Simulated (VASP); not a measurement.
ZrSi7: single point with PBE

Crystal: ZrSi7.

```
Zr Si
1.0
     5.64954    0.00000    0.00000
     0.00000    5.64954    0.00000
     0.00000    0.00000    5.64954
Zr Si
1 7
Direct
  0.00000 0.00000 0.00000
  0.26569 0.26569 0.26569
  0.00000 0.50000 0.50000
  0.50000 0.50000 0.00000
  0.50000 0.00000 0.50000
  0.73431 0.26569 0.73431
  0.73431 0.73431 0.26569
  0.26569 0.73431 0.73431
```

The cell was generated, and may not be a known phase.

```yaml
Program: VASP 6.6.1
Task: single point
Functional: PBE
Potentials_or_basis: VASP PAW PBE potentials, release 64 (Zr_sv, Si)
Cutoff: 500 eV
k_mesh: 3 × 3 × 3
Occupations: gaussian, width 0.2 eV
Spin: no spin polarisation
Dipole_correction: no
Further_INCAR_settings: ALGO = Normal; EDIFF = 1e-06; NBANDS = 30
```

```yaml
Pressure: 0.0 GPa
Largest_force: 0.020 eV/Å
Band_gap_on_the_k_mesh: 0.07 eV (least direct gap 0.58 eV)
```

Forces in eV/Å, atoms in the order of the input:
```
Zr   0.000  0.000  0.000
Si   0.011  0.011  0.011
Si   0.000  0.000  0.000
Si   0.000  0.000  0.000
Si   0.000  0.000  0.000
Si  -0.011  0.011 -0.011
Si  -0.011 -0.011  0.011
Si   0.011 -0.011 -0.011
```

Levels at points of the mesh, in eV from the valence-band top:
| k point | band 16 | band 17 | band 18 | band 19 | band 20 | band 21 | band 22 | band 23 | band 24 | band 25 |
| --- | --- | --- | --- | --- | --- | --- | --- | --- | --- | --- |
| (0.00, 0.00, 0.00) | -1.75 | -1.75 | -0.52 | -0.52 | -0.52 | 0.07 | 0.07 | 1.03 | 1.41 | 1.41 |

Run time: 27 s on 1 thread of Intel Xeon 8481C, with other jobs on the host, peak memory 0.25 GiB.

Caveat: an odd mesh through Γ misses points on the zone boundary, where band edges can lie.
